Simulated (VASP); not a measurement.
Write the native input for VASP 6.6.1 that does the following.

```
Task                   : single point
Functional             : PBEsol
Potentials or basis    : VASP PAW PBE potentials, release 64 (Si, N)
Cutoff                 : 600 eV
k mesh                 : 6 × 6 × 4
Occupations            : gaussian, width 0.02 eV
Spin                   : no spin polarisation
Dipole correction      : no
Further INCAR settings : ALGO = Normal; EDIFF = 1e-06; NBANDS = 84
```

The structure of Si3N4 lies in POSCAR:

```
Si3N4
1.0
    7.7712201533      0.0000000000      0.0000000000
   -3.8856100766      6.7300740711      0.0000000000
    0.0000000000      0.0000000000      5.6335350212
Si N
12 16
Direct
    0.5117335538      0.0825068283      0.1928619678
    0.9174931717      0.4292267255      0.1928619678
    0.5707732745      0.4882664462      0.1928619678
    0.0825068283      0.5117335538      0.6928619678
    0.4292267255      0.9174931717      0.6928619678
    0.4882664462      0.5707732745      0.6928619678
    0.1675230288      0.2534387294      0.9854755626
    0.7465612706      0.9140842994      0.9854755626
    0.0859157006      0.8324769712      0.9854755626
    0.2534387294      0.1675230288      0.4854755626
    0.9140842994      0.7465612706      0.4854755626
    0.8324769712      0.0859157006      0.4854755626
    0.0000000000      0.0000000000      0.9862722600
    0.0000000000      0.0000000000      0.4862722600
    0.3333333333      0.6666666667      0.6363629930
    0.6666666667      0.3333333333      0.1363629930
    0.3442431827      0.9547242768      0.9655991835
    0.0452757232      0.3895189059      0.9655991835
    0.6104810941      0.6557568173      0.9655991835
    0.9547242768      0.3442431827      0.4655991835
    0.3895189059      0.0452757232      0.4655991835
    0.6557568173      0.6104810941      0.4655991835
    0.3190699873      0.3151117306      0.2317848684
    0.6848882694      1.0039582567      0.2317848684
   -0.0039582567      0.6809300127      0.2317848684
    0.3151117306      0.3190699873      0.7317848684
    1.0039582567      0.6848882694      0.7317848684
    0.6809300127     -0.0039582567      0.7317848684
```

One way to write it, as run:

INCAR

```
SYSTEM = Si3N4
ALGO = Normal
EDIFF = 1E-6
ENCUT = 600
GGA = PS
GGA_COMPAT = .FALSE.
ISIF = 2
ISMEAR = 0
LASPH = .TRUE.
LCHARG = .FALSE.
LREAL = .FALSE.
LWAVE = .FALSE.
NBANDS = 84
NELM = 120
PREC = Accurate
SIGMA = 0.02
```

KPOINTS

```
k-points
0
G
  6 6 4
  0 0 0
```

Potentials or basis: VASP PAW PBE potentials, release 64 (Si, N).

The run is started by

```bash
$ cat potpaw_PBE.64/Si/POTCAR potpaw_PBE.64/N/POTCAR > POTCAR
$ mpirun -np 1 vasp_std > vasp.out
```

It gave:

| Property | Result |
| --- | --- |
| Pressure | 0.1 GPa |
| Largest force | 0.012 eV/Å |
| Band gap on the k mesh | 4.54 eV (least direct gap 4.61 eV) |

Caveat: the PAW data sets were made with another functional, which shifts forces and pressure a little.

Run time: 29 min on 1 thread of Oxide Virtual Turin-like Processor (shared host), peak memory 0.72 GiB.
